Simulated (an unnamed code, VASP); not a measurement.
**Two plane-wave programs on Be3Te4**

```
Be Te
1.0
     0.00000    4.29787    4.29787
     4.29787    0.00000    4.29787
     4.29787    4.29787    0.00000
Be Te
3 4
Direct
  0.50000 0.50000 0.50000
  0.75000 0.75000 0.75000
  0.00000 0.00000 0.00000
  0.87421 0.87421 0.87421
  0.87421 0.87421 0.37736
  0.87421 0.37736 0.87421
  0.37736 0.87421 0.87421
```

Alike in both runs: task relaxation of cell and atoms; functional PBE; k mesh 3 × 3 × 3; occupations gaussian, width 0.2 eV; no spin polarisation.

|  | VASP | unnamed code |
| --- | --- | --- |
| version | VASP 6.6.1 | unnamed code |
| potentials or method | VASP PAW PBE potentials, release 64 (Be, Te), cutoff 600 eV | scalar-relativistic, plane waves, PAW |
| valence electrons in the cell | 30 | 70 |

|  | VASP | unnamed code | unnamed code less VASP |
| --- | --- | --- | --- |
| gap on the k mesh at the Fermi level, each at its own relaxed structure (eV) | none | none | - |
| relaxed volume (Å³/atom) | 44.27 | 44.08 | -0.193 |
| relaxed cell length with the largest relative difference (Å) | 7.596 | 7.585 | -0.0110 |

A gap of «none» marks a metal or a gap that the smearing closes. VASP's potentials hold 30 valence electrons a cell and the unnamed code's 70, so a difference there can come from the potentials and not from the codes.

The k mesh is coarse, so the values compare programs but aren't converged. Spin-orbit coupling is off throughout. Noted on VASP's run: the volume moved by over 15 %.

Time and hardware:

- unnamed code: 28 s of wall time on 1 thread of an AMD EPYC 7R43 (Zen 3), started by `dft run input.yaml --threads 1 --pin off --max-ram 2560MiB --backend cpu --events-out ev --progress --plain --runs-dir out`.

Each time is that of a single run on a host shared with other jobs, which can slow it. The unnamed code's time covers its whole relaxation, of 10 steps. The unnamed code was a development build. These times show the scale of the cost.
